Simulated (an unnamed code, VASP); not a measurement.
**One calculation of B2SbAs, two programs**

Contents of POSCAR:

```
B2SbAs
1.0
    3.5821806353      0.0000000000      0.0000000000
    0.0000000000      3.5821806353      0.0000000000
    0.0000000000      0.0000000000      5.0840774923
As B Sb
1 2 1
Direct
    0.0000000000      0.0000000000      0.0000000000
    0.0000000000      0.5000000000      0.7698922570
    0.5000000000      0.0000000000      0.2301077430
    0.5000000000      0.5000000000      0.5000000000
```

INCAR.step1

```
PREC = Accurate
ENCUT = 520
ISMEAR = 0
SIGMA = 0.01
LREAL = False
LASPH = True
NELM = 80
NBANDS = 16
GGA = PE
ALGO = Normal
EDIFF = 1E-4
LWAVE = True
LCHARG = False
```

File INCAR.step2:

```
PREC = Accurate
ENCUT = 520
EDIFF = 1E-7
ISMEAR = 0
SIGMA = 0.01
LREAL = False
LASPH = True
NELM = 80
ALGO = Normal
ISIF = 2
LWAVE = False
LCHARG = False
METAGGA = R2SCAN
LMIXTAU = True
NBANDS = 16
ISTART = 1
```

The input KPOINTS:

```
Automatic mesh
0
Gamma
  6 6 4
```

Input for the unnamed code:

```yaml
crystal:
  lattice:
    - [3.5821806353, 0.0, 0.0]
    - [0.0, 3.5821806353, 0.0]
    - [0.0, 0.0, 5.0840774923]
  atoms:
    - { symbol: As, position: [0.0, 0.0, 0.0] }
    - { symbol: B, position: [0.0, 0.5, 0.769892257] }
    - { symbol: Sb, position: [0.5, 0.5, 0.5] }
    - { symbol: B, position: [0.5, 0.0, 0.230107743] }
kpoints:
  mp_grid: { grid: [6, 6, 4] }
hamiltonian:
  xc: r2scan
scf:
  occupations: { method: fixed }
  n_extra_bands: 5
output:
  forces: true
  stress: true
  eigenvalues: true
```

Alike in both runs: task single point; functional r2SCAN; k mesh 6 × 6 × 4; no spin polarisation.

|  | VASP | unnamed code |
| --- | --- | --- |
| version | VASP 6.6.1 | unnamed code |
| potentials or method | VASP PAW PBE potentials, release 64 (As, B, Sb) | plane waves, PAW |
| plane-wave cutoff (eV) | 520 | 500 |
| occupations | gaussian, width 0.01 eV | fixed |
| valence electrons in the cell | 16 | 36 |

|  | VASP | unnamed code | unnamed code less VASP |
| --- | --- | --- | --- |
| gap on the k mesh at the Fermi level (eV) | 0.99 | 0.99 | -0.001 |
| pressure (GPa) | -3.0 | -3.3 | -0.33 |
| rms of the force components (eV/Å) | 0.000 | 0.022 | +0.0223 |

VASP's potentials were made for PBE, not for r2SCAN. VASP's potentials hold 16 valence electrons a cell and the unnamed code's 36, so a difference there can come from the potentials and not from the codes.

Spin-orbit coupling is off throughout.

Run times:

- unnamed code: 6.5 s of wall time on 2 threads of an Arm Neoverse V1, started by `dft run input.yaml --threads 2 --pin off --max-ram 2764MiB --backend cpu --events-out ev --progress --plain --runs-dir out`.

Each time is that of a single run on a host shared with other jobs, which can slow it. A run may also have computed things that aren't shown. The unnamed code was a development build.
